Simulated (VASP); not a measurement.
Input of a VASP 6.6.1 run:

The input INCAR:

```
PREC = Accurate ; ENCUT = 750
EDIFF = 1E-6 ; ISMEAR = 0
SIGMA = 0.05 ; LREAL = F
LASPH = T ; NELM = 120
ALGO = Normal ; ISIF = 2
LWAVE = F ; LCHARG = T
GGA = CA ; LELF = T
LVHAR = T ; NBANDS = 45
GGA_COMPAT = F
```

File KPOINTS:

```
regular mesh
0
Gamma
  6 6 6
```

Contents of POSCAR:

```
LiNbO3
1.0
    2.5187126457      1.4541794241      4.8371036791
   -2.5187126457      1.4541794241      4.8371036791
    0.0000000000     -2.9083588481      4.8371036791
Li Nb O
2 2 6
Direct
    0.2820532489      0.2820532489      0.2820532489
    0.7820532489      0.7820532489      0.7820532489
    0.9985425380      0.9985425380      0.9985425380
    0.4985425380      0.4985425380      0.4985425380
    0.1062571809      0.3667678423      0.7180491900
    0.7180491900      0.1062571809      0.3667678423
    0.3667678423      0.7180491900      0.1062571809
    0.2180491900      0.8667678423      0.6062571809
    0.8667678423      0.6062571809      0.2180491900
    0.6062571809      0.2180491900      0.8667678423
```

Potentials or basis: VASP PAW LDA potentials, release 64 (Li_sv, Nb_sv, O).

Run with:

```console
$ cat potpaw_LDA.64/Li_sv/POTCAR potpaw_LDA.64/Nb_sv/POTCAR potpaw_LDA.64/O/POTCAR > POTCAR
$ mpirun -np 1 vasp_std > vasp.out
```

Estimate the pressure.

-9.0 GPa.

What does it give for the band gap on the k mesh?

3.23 eV.

Predict the largest force.

0.413 eV/Å.

Forces on the atoms (eV/Å):
```
Li   0.000  0.000  0.052
Li   0.000  0.000  0.052
Nb   0.000  0.000  0.285
Nb   0.000  0.000  0.285
O    0.232 -0.323 -0.112
O    0.163  0.363 -0.112
O   -0.396 -0.040 -0.112
O    0.396 -0.040 -0.112
O   -0.232 -0.323 -0.112
O   -0.163  0.363 -0.112
```

Caveat: the stress differs along the axes, from -16 to -6 GPa. A k mesh can miss the band edges.

The LDA single point behind this (10 atoms in its input) needed 7.8 min of wall time on one MPI rank of virtual AMD Turin. The host was shared with other jobs.
